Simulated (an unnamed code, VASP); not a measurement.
One calculation of Al3Cu2, two programs

```
Al Cu
1.0
     4.05530    0.00000    0.00000
    -2.02765    3.51199    0.00000
     0.00000    0.00000    4.93272
Al Cu
3 2
Cartesian
  0.0000 0.0000 0.0000
  0.0000 2.3413 1.7300
  2.0276 1.1707 3.2027
  0.0000 2.3413 4.1494
  2.0276 1.1707 0.7833
```

Alike in both runs: functional LDA; k mesh 12 × 12 × 8; occupations gaussian, width 0.1 eV; no spin polarisation.

The unnamed code relaxed the structure, and its values are those at the end. VASP's run is a single point on that final structure, the one shown.

|  | VASP | unnamed code |
| --- | --- | --- |
| version | VASP 6.6.1 | unnamed code |
| potentials or method | VASP PAW LDA potentials, release 64 (Al, Cu) | scalar-relativistic, plane waves, PAW |
| plane-wave cutoff (eV) | 520 | 420 |
| valence electrons in the cell | 31 | 47 |

VASP gave:

* gap on the k mesh at the Fermi level (eV): none
* pressure (GPa): 0.4
* rms of the force components (eV/Å): 0.005

Question: What did the unnamed code give for the same quantities?

Answer: gap on the k mesh at the Fermi level (eV): none; pressure (GPa): 0.0; rms of the force components (eV/Å): 0.003.

LDA's correlation is that of Perdew and Zunger in VASP and of Perdew and Wang (1992) in the unnamed code. A gap of «none» marks a metal or a gap that the smearing closes. VASP's potentials hold 31 valence electrons a cell and the unnamed code's 47, so a difference there can come from the potentials and not from the codes.

How long it took:

- unnamed code: 36 s of wall time on 1 thread of an Intel Xeon 6975P-C (Granite Rapids), started by `dft run input.yaml --threads 1 --pin off --max-ram 2560MiB --backend cpu --events-out ev --progress --plain --runs-dir out`.

Each run was timed once on a shared host, so it is rough. The unnamed code's time covers its whole relaxation, of 5 steps. The unnamed code was a development build.
